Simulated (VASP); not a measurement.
NaI:

```
Na I
1.0
     4.04054    0.00000    0.00000
     0.00000    4.04054    0.00000
     0.00000    0.00000    4.04054
Na I
1 1
Direct
  0.00000 0.00000 0.00000
  0.50000 0.50000 0.50000
```

Base run:

- Program: VASP 6.6.1
- Functional: r2SCAN
- Potentials or basis: VASP PAW PBE potentials, release 64 (Na_pv, I)
- Cutoff: 550 eV
- k mesh: 4 × 4 × 4
- Occupations: gaussian, width 0.01 eV
- Spin: no spin polarisation

Its results: band gap on the k mesh 3.06 eV (least direct gap 3.35 eV); pressure 0.1 GPa.

Task: The run is repeated on the same cell with these changes: functional from r2SCAN to PBE-based global hybrid with 50 % exact exchange; cutoff from 550 eV to 400 eV. What comes out?

Result: Band gap on the k mesh 5.62 eV (least direct gap 6.05 eV); pressure -0.4 GPa.

Caveats: the structure was generated, so it needn't be the stable form of NaI; the PAW data sets were made with another functional, which shifts forces and pressure a little; spin-orbit coupling is left out, which moves the levels of the heavy elements.

A k mesh can miss the band edges.

Run times: of two timed runs behind this (inputs of 2 atoms), the shorter took 26 s of wall time and the longer 3.3 min, on one MPI rank of Intel Xeon Platinum 8259CL (Skylake/Cascade Lake). Of these: r2SCAN single point, 26 s. Launch command: `mpirun -np 1 vasp_std > vasp.out`. The hosts were shared with other jobs.
